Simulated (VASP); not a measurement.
# Te2Mo (P6_3/mmc) in VASP: relaxation of cell and atoms with LDA

Aim: the relaxation of cell and atoms of Te2Mo with LDA.

Everything below comes from runs of VASP 6.6.1. Logs are shortened: lines on timing, memory, paths and dates and some standing lists are left out, and cuts for length are marked.

## Step 1: The cell of the first run

The structure is hexagonal, space group P6_3/mmc (No. 194). The conventional cell has a = 3.518 Å, b = 3.518 Å, c = 13.974 Å, α = 90.00°, β = 90.00°, γ = 120.00°. Within 3.7 Å of Te (site symmetry 3m) lie 3 Mo at 2.72 Å and 7 Te at 3.52 to 3.61 Å. Within 3.6 Å of Mo (site symmetry -6m2) lie 6 Te at 2.72 Å and 6 Mo at 3.52 Å.

## Step 2: Relaxation of cell and atoms, LDA

The input, INCAR:

```
SYSTEM = Te2Mo
PREC = Accurate
ENCUT = 500
EDIFF = 1E-7
ISMEAR = 0
SIGMA = 0.01
LREAL = .FALSE.
LASPH = .TRUE.
NELM = 120
ALGO = Normal
ISIF = 3
LWAVE = .FALSE.
LCHARG = .FALSE.
IBRION = 2
NSW = 100
EDIFFG = -0.001
GGA_COMPAT = .FALSE.
NELMIN = 4
KPAR = 8
```

The input, KPOINTS:

```
Automatic mesh
0
G
  12 12 4
  0 0 0
```

The input, POSCAR:

```
Te2Mo
1.0
    3.5182000000      0.0000000000      0.0000000000
   -1.7591000000      3.0468505756      0.0000000000
    0.0000000000      0.0000000000     13.9736000000
Te Mo
4 2
Direct
    0.3333333333      0.6666666667      0.6210000000
    0.6666666667      0.3333333333      0.1210000000
    0.3333333333      0.6666666667      0.8790000000
    0.6666666667      0.3333333333      0.3790000000
    0.3333333333      0.6666666667      0.2500000000
    0.6666666667      0.3333333333      0.7500000000
```

Potentials or basis: VASP PAW LDA potentials, release 64 (Te, Mo_sv).

Started as:

```bash
$ cat potpaw_LDA.64/Te/POTCAR potpaw_LDA.64/Mo_sv/POTCAR > POTCAR
$ mpirun -np 8 vasp_std > vasp.out
```

OUTCAR:

```text
SYSTEM = Te2Mo
   PREC = Accurate
   ENCUT = 500
   EDIFF = 1E-7
   ISMEAR = 0
   LREAL = .FALSE.
   LASPH = .TRUE.
   NELM = 120
   ISIF = 3
   IBRION = 2
   NSW = 100
   EDIFFG = -0.001
   NELMIN = 4

 ion  position               nearest neighbor table
   1  0.333  0.667  0.621-   6 2.72   6 2.72   6 2.72   3 3.61
   2  0.667  0.333  0.121-   5 2.72   5 2.72   5 2.72   4 3.61
   3  0.333  0.667  0.879-   6 2.72   6 2.72   6 2.72   1 3.61
   4  0.667  0.333  0.379-   5 2.72   5 2.72   5 2.72   2 3.61
   5  0.333  0.667  0.250-   2 2.72   4 2.72   2 2.72   4 2.72   2 2.72   4 2.72
   6  0.667  0.333  0.750-   1 2.72   3 2.72   1 2.72   3 2.72   1 2.72   3 2.72

  LATTYP: Found a hexagonal cell.
 ALAT       =     3.5182000000
 C/A-ratio  =     3.9718037633

  Lattice vectors:

 A1 = (   3.5182000000,   0.0000000000,   0.0000000000)
 A2 = (  -1.7591000000,   3.0468505756,   0.0000000000)
 A3 = (   0.0000000000,   0.0000000000,  13.9736000000)

Analysis of symmetry for initial positions (statically):
=====================================================================
 Subroutine PRICEL returns:
 Original cell was already a primitive cell.

 Routine SETGRP: Setting up the symmetry group for a
 hexagonal supercell.

 Subroutine GETGRP returns: Found 24 space group operations
 (whereof 12 operations were pure point group operations)
 out of a pool of 24 trial point group operations.

The static configuration has the point symmetry D_3d.
 The point group associated with its full space group is D_6h.

Analysis of symmetry for dynamics (positions and initial velocities):
=====================================================================
 Subroutine PRICEL returns:
 Original cell was already a primitive cell.

 Routine SETGRP: Setting up the symmetry group for a
 hexagonal supercell.

 Subroutine GETGRP returns: Found 24 space group operations
 (whereof 12 operations were pure point group operations)
 out of a pool of 24 trial point group operations.

The dynamic configuration has the point symmetry D_3d.
 The point group associated with its full space group is D_6h.

 Subroutine INISYM returns: Found 24 space group operations
 (whereof 12 operations are pure point group operations),
 and found     1 'primitive' translations

----------------------------------------------------------------------------------------

                                     Primitive cell

  volume of cell :     149.7890

  direct lattice vectors                    reciprocal lattice vectors
     3.518200000  0.000000000  0.000000000     0.284236257  0.164103880  0.000000000
    -1.759100000  3.046850576  0.000000000     0.000000000  0.328207759  0.000000000
     0.000000000  0.000000000 13.973600000     0.000000000  0.000000000  0.071563520

  length of vectors
     3.518200000  3.518200000 13.973600000     0.328207759  0.328207759  0.071563520

  position of ions in fractional coordinates (direct lattice)
     0.333333333  0.666666667  0.621000000
     0.666666667  0.333333333  0.121000000
     0.333333333  0.666666667  0.879000000
     0.666666667  0.333333333  0.379000000
     0.333333333  0.666666667  0.250000000
     0.666666667  0.333333333  0.750000000

  ion indices of the primitive-cell ions
   primitive index   ion index
                 1           1
                 2           2
                 3           3
                 4           4
                 5           5
                 6           6

----------------------------------------------------------------------------------------

 KPOINTS: Automatic mesh

Automatic generation of k-mesh.
 Grid dimensions read from file:
 generate k-points for:   12   12    4

 Generating k-lattice:

  Cartesian coordinates                     Fractional coordinates (reciprocal lattice)
     0.023686355  0.013675323  0.000000000     0.083333333  0.000000000  0.000000000
     0.000000000  0.027350647  0.000000000     0.000000000  0.083333333  0.000000000
     0.000000000  0.000000000  0.017890880     0.000000000  0.000000000  0.250000000

  Length of vectors
     0.027350647  0.027350647  0.017890880

  Shift w.r.t. Gamma in fractional coordinates (k-lattice)
     0.000000000  0.000000000  0.000000000

 Subroutine IBZKPT returns following result:
 ===========================================

 Found     57 irreducible k-points:

 Following reciprocal coordinates:
            Coordinates               Weight
  0.000000  0.000000  0.000000      1.000000
  0.083333  0.000000  0.000000      6.000000
  0.166667  0.000000  0.000000      6.000000
  0.250000  0.000000  0.000000      6.000000
  0.333333  0.000000  0.000000      6.000000
  0.416667  0.000000  0.000000      6.000000
[... 16 lines left out ...]
  0.250000  0.000000  0.250000     12.000000
  0.333333  0.000000  0.250000     12.000000
 [... further k-points ...]
   k-points           NKPTS =     57   k-points in BZ     NKDIM =     57   number of bands    NBANDS=     31
   number of dos      NEDOS =    301   number of ions     NIONS =      6
   total plane-waves  NPLWV =  84672
   dimension x,y,z NGX =    28 NGY =   28 NGZ =  108
   dimension x,y,z NGXF=    56 NGYF=   56 NGZF=  216
   ions per type =               4   2
   NGX,Y,Z   is equivalent  to a cutoff of  13.23, 13.23, 12.85 a.u.
   NGXF,Y,Z  is equivalent  to a cutoff of  26.46, 26.46, 25.70 a.u.
 SYSTEM =  Te2Mo
   PREC   = accura    normal or accurate (medium, high low for compatibility)
   ISTART =      0    job   : 0-new  1-cont  2-samecut
   ICHARG =      2    charge: 1-file 2-atom 10-const
   ISPIN  =      1    spin polarized calculation?
   LNONCOLLINEAR =      F non collinear calculations
   LSORBIT =      F    spin-orbit coupling
   LASPH  =      T    aspherical Exc in radial PAW
   ENCUT  =  500.0 eV  36.75 Ry    6.06 a.u.   6.41  6.41 25.48*2*pi/ulx,y,z
   NELM   =    120;   NELMIN=  4; NELMDL= -5     # of ELM steps
   EDIFF  = 0.1E-06   stopping-criterion for ELM
   LREAL  =      F    real-space projection
   EDIFFG = -.1E-02   stopping-criterion for IOM
   NSW    =    100    number of steps for IOM
   IBRION =      2    ionic relax: 0-MD 1-quasi-New 2-CG
   NFREE  =      1    steps in history (QN), initial steepest desc. (CG)
   ISIF   =      3    stress and relaxation
   ISYM   =      2    0-nonsym 1-usesym 2-fastsym
   POTIM  = 0.5000    time-step for ionic-motion
   TEBEG  =    0.0;   TEEND  =   0.0 temperature during run
   PSTRESS=    0.0 pullay stress
   NELECT =      52.0000    total number of electrons
   NUPDOWN=      -1.0000    fix difference up-down
   EMIN   =  10.00;   EMAX   =-10.00  energy-range for DOS
   EFERMI =   0.00;   METHOD = LEGACY
   ISMEAR =     0;   SIGMA  =   0.01  broadening in eV -4-tet -1-fermi 0-gaus
   EFERMI_NEDOS =   21; number of points for ismear=-14 and -15
   IALGO  =     38    algorithm
   IMIX   =      4    mixing-type and parameters
     AMIX     =   0.40;   BMIX     =  1.00
     AMIX_MAG =   1.60;   BMIX_MAG =  1.00
  volume/ion in A,a.u.               =      24.96       168.47
  Fermi-wavevector in a.u.,A,eV,Ry     =   1.150578  2.174277 18.011787  1.323829
  Thomas-Fermi vector in A             =   2.287241
   LORBIT       =      0    0 simple, 1 ext, 2 COOP (PROOUT), +10 PAW based schemes
   GGA     = CA    functional components
   LHFCALC =     F    Hartree Fock is set to
   AEXX    =    0.0000 exact exchange contribution
   IVDW    =     0    specifies the selected vdW correction
   LEPSILON=     F    determine dielectric tensor
   LRPA    =     F    only Hartree local field effects (RPA)
 conjugate gradient relaxation of ions
 non-spin polarized calculation
 Gauss-broadening in eV      SIGMA  =   0.01
  energy-cutoff  :      500.00
  volume of cell :      149.79
 maximum number of plane-waves:      3839
 NGX is ok and might be reduce to    28

--------------------------------------- Ionic step        1  -------------------------------------------

 number of electron      51.9999997 magnetization

 Free energy of the ion-electron system (eV)
  ---------------------------------------------------
  ext. energy  EPLUGINS =         0.00000000
  ---------------------------------------------------
  free energy    TOTEN  =       -41.22481260 eV

  energy without entropy =      -41.22481260  energy(sigma->0) =      -41.22481260

------------------------ aborting loop because EDIFF is reached ----------------------------------------

  FORCE on cell =-STRESS in cart. coord.  units (eV):
  Direction    XX          YY          ZZ          XY          YZ          ZX
  --------------------------------------------------------------------------------------
  -------------------------------------------------------------------------------------
  Total       -2.6612068     -2.6612068     -2.4618320      0.0000000     -0.0000000      0.0000000
  in kB      -28.4648708    -28.4648708    -26.3323126      0.0000000     -0.0000000      0.0000000
  external PRESSURE =     -27.7540181 kB  Pullay stress =       0.0000000 kB
[... 101 lines left out ...]
  FREE ENERGIE OF THE ION-ELECTRON SYSTEM (eV)
  ---------------------------------------------------
  free  energy   TOTEN  =       -41.2577241400 eV

  energy  without entropy=      -41.2577241400  energy(sigma->0) =      -41.25772414

[... ionic steps 4 to 35 ...]

--------------------------------------- Ionic step       36  -------------------------------------------

 number of electron      51.9999998 magnetization

------------------------ aborting loop because EDIFF is reached ----------------------------------------

  FORCE on cell =-STRESS in cart. coord.  units (eV):
  Direction    XX          YY          ZZ          XY          YZ          ZX
  --------------------------------------------------------------------------------------
  -------------------------------------------------------------------------------------
  Total        0.0143077      0.0143077      0.0089680      0.0000000      0.0000000      0.0000000
  in kB        0.1592491      0.1592491      0.0998169      0.0000000      0.0000000      0.0000000
  external PRESSURE =       0.1394384 kB  Pullay stress =       0.0000000 kB
[... 65 lines left out ...]
  energy  without entropy=      -41.2656221931  energy(sigma->0) =      -41.26562219

--------------------------------------- Ionic step       38  -------------------------------------------

 number of electron      51.9999998 magnetization

 Free energy of the ion-electron system (eV)
  ---------------------------------------------------
  ext. energy  EPLUGINS =         0.00000000
  ---------------------------------------------------
  free energy    TOTEN  =       -41.26562219 eV

  energy without entropy =      -41.26562219  energy(sigma->0) =      -41.26562219

 E-fermi :   8.6696     XC(G=0): -10.8542

 val. band max:        8.5597007609   @ k =   0.0000   0.0000   0.0000
 cond. band min:       9.2415433178   @ k =   0.2500   0.1667   0.0000
 fundamental gap:      0.6818425569
 Fermi energy:         8.6696280712

 k-point     1 :       0.0000    0.0000    0.0000
  band No.  band energies     occupation
      1     -51.8926      2.00000
      2     -51.8926      2.00000
      3     -26.2799      2.00000
      4     -26.2799      2.00000
      5     -26.1113      2.00000
      6     -26.1113      2.00000
[... 805 lines left out ...]
     30      10.3038      0.00000
     31      10.9738      0.00000

 [... further k-points ...]

------------------------ aborting loop because EDIFF is reached ----------------------------------------

  FORCE on cell =-STRESS in cart. coord.  units (eV):
  Direction    XX          YY          ZZ          XY          YZ          ZX
  --------------------------------------------------------------------------------------
  -------------------------------------------------------------------------------------
  Total        0.0059418      0.0059418     -0.0026653      0.0000000     -0.0000000     -0.0000000
  in kB        0.0661288      0.0661288     -0.0296635      0.0000000     -0.0000000     -0.0000000
  external PRESSURE =       0.0341980 kB  Pullay stress =       0.0000000 kB
[... 21 lines left out ...]
  FREE ENERGIE OF THE ION-ELECTRON SYSTEM (eV)
  ---------------------------------------------------
  free  energy   TOTEN  =       -41.2656221887 eV

  energy  without entropy=      -41.2656221887  energy(sigma->0) =      -41.26562219

 reached required accuracy - stopping structural energy minimisation
```

Run time: 23 min. Hardware: 8 MPI ranks of Intel Xeon Platinum 8259CL at 2.50GHz (Skylake/Cascade Lake), shared host; peak memory 0.42 GiB.

Results:

```
Free energy                           : -41.2656 eV
Relaxed volume                        : 23.99 Å³/atom
Relaxed cell                          : a = 3.474 Å, b = 3.474 Å, c = 13.771 Å, α = 90.00°, β = 90.00°, γ = 120.00°
Space group after relaxing (to 0.1 Å) : P6_3/mmc (No. 194)
Energy gained by relaxing             : 6.8 meV/atom
Ionic steps                           : 38
Pressure after relaxing               : 0.0 GPa
Band gap on the k mesh                : 0.68 eV (least direct gap 1.10 eV)
```

Step by step:
```
step  energy change (eV)  largest force (eV/Å)  pressure (GPa)  volume (Å³)
   1              0.0000                0.2392           -2.78       149.79
   2              0.0670                0.8756            5.16       140.61
   3             -0.0329                0.1404           -0.13       146.35
   4             -0.0329                0.1483           -0.08       146.28
   5             -0.0378                0.0663           -0.03       145.57
   6             -0.0380                0.0434           -0.01       145.37
   7             -0.0386                0.0290           -0.08       145.30
   8             -0.0396                0.0141           -0.30       145.08
   9             -0.0387                0.0999           -0.70       144.65
  10             -0.0398                0.0376           -0.40       144.96
  11             -0.0400                0.0335           -0.37       144.88
  12             -0.0404                0.0214           -0.27       144.62
  13             -0.0408                0.0036           -0.05       144.10
  14             -0.0408                0.0067           -0.02       144.04
  15             -0.0408                0.0058           -0.03       144.05
  16             -0.0408                0.0054           -0.02       144.04
  17             -0.0408                0.0042           -0.01       144.01
  18             -0.0408                0.0016            0.02       143.93
  19             -0.0408                0.0027            0.01       143.97
  20             -0.0408                0.0028            0.01       143.97
  21             -0.0408                0.0029            0.01       143.97
  22             -0.0408                0.0012            0.01       143.98
  23             -0.0408                0.0011           -0.02       143.99
  24             -0.0408                0.0005           -0.02       143.98
  25             -0.0408                0.0010           -0.01       143.98
  26             -0.0408                0.0011           -0.01       143.98
  27             -0.0408                0.0011           -0.01       143.98
  28             -0.0408                0.0008           -0.01       143.98
  29             -0.0408                0.0002           -0.01       143.97
  30             -0.0408                0.0025           -0.01       143.95
  31             -0.0408                0.0011            0.01       143.96
  32             -0.0408                0.0005            0.00       143.97
  33             -0.0408                0.0004           -0.01       143.97
  34             -0.0408                0.0000           -0.01       143.96
  35             -0.0408                0.0013            0.01       143.94
  36             -0.0408                0.0008            0.01       143.95
  37             -0.0408                0.0004            0.01       143.95
  38             -0.0408                0.0002            0.00       143.96
```

Final structure:
```
Te Mo
1.0
     3.47437    0.00000    0.00000
    -1.73719    3.00889    0.00000
     0.00000    0.00000   13.77055
Te Mo
4 2
Direct
  0.33333 0.66667 0.61933
  0.66667 0.33333 0.11933
  0.33333 0.66667 0.88067
  0.66667 0.33333 0.38067
  0.33333 0.66667 0.25000
  0.66667 0.33333 0.75000
```

Caveat: spin-orbit coupling is left out, which moves the levels of the heavy elements.
